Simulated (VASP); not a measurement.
Crystal: TaN (rocksalt type).

```
CELL_PARAMETERS angstrom
0.00000 2.15443 2.15443
2.15443 0.00000 2.15443
2.15443 2.15443 0.00000
ATOMIC_POSITIONS crystal
Ta 0.00000 0.00000 0.00000
N 0.50000 0.50000 0.50000
```

* Program: VASP 6.6.1
* Task: relaxation of cell and atoms
* Functional: LDA
* Potentials or basis: VASP PAW LDA potentials, release 64 (Ta_pv, N)
* Cutoff: 600 eV
* k mesh: 15 × 15 × 15
* Occupations: fermi-dirac, width 0.05 eV
* Spin: no spin polarisation

At the start: pressure 13.1 GPa; volume 10.00 Å³/atom.

**Question.** Where does the relaxation end?

**Answer.** Over 4 steps the energy falls by 13.1 meV/atom and the volume is 10.33 Å³/atom (+3.3 %); space group Fm-3m (No. 225, to 0.1 Å) before and after.

The path:
```csv
step,energy change (eV),largest force (eV/Å),pressure (GPa),volume (Å³)
1,0.0000,0.0000,13.09,20.00
2,0.1311,0.0000,-25.98,22.46
3,-0.0262,0.0000,-0.39,20.68
4,-0.0262,0.0000,-0.04,20.66
```

Final structure:
```yaml
crystal:
  lattice:
    - [0.00000, 2.17794, 2.17794]
    - [2.17794, 0.00000, 2.17794]
    - [2.17794, 2.17794, 0.00000]
  atoms:
    - { symbol: Ta, position: [0.00000, 0.00000, 0.00000] }
    - { symbol: N, position: [0.50000, 0.50000, 0.50000] }
```

Caveat: the highest band is partly filled, so the run has too few bands.

Run time: the LDA cell relaxation behind this (2 atoms in its input) took 61 s (wall time) on one MPI rank of Intel Xeon 8481C. Command: `mpirun -np 1 vasp_std > vasp.out`. The host was shared with other jobs.
